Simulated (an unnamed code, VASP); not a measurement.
One calculation of SiC, two programs

```
Si C
1.0
     0.00000    2.15627    2.15627
     2.15627    0.00000    2.15627
     2.15627    2.15627    0.00000
Si C
1 1
Direct
  0.00000 0.00000 0.00000
  0.25000 0.25000 0.25000
```

Change from the starting cell: hydrostatic strain -1.0%.

Alike in both runs: task single point; functional HSE06; k mesh 8 × 8 × 8; no spin polarisation.

|  | VASP | unnamed code |
| --- | --- | --- |
| version | VASP 6.6.1 | unnamed code |
| potentials or method | VASP PAW PBE potentials, release 64 (Si, C) | plane waves, PAW |
| plane-wave cutoff (eV) | 520 | 420 |
| occupations | gaussian, width 0.01 eV | fixed |
| valence electrons in the cell | 8 | 8 |

The unnamed code gave:

| Quantity | Value |
| --- | --- |
| gap on the k mesh at the Fermi level (eV) | 2.21 |
| pressure (GPa) | 6.2 |

Task: Which values does VASP return?

Result: gap on the k mesh at the Fermi level (eV): 2.21; pressure (GPa): 5.7.

The unnamed code's warnings: stress exchange threshold loose, stress scf threshold loose.

How long it took:

- unnamed code: 17 s of wall time on 1 NVIDIA H100 GPU, with 2 threads of an AMD EPYC 7R13 (Zen 3).

Each time is that of a single run on a shared host, so it is rough. A run may also have computed things that aren't shown. The unnamed code was a development build.
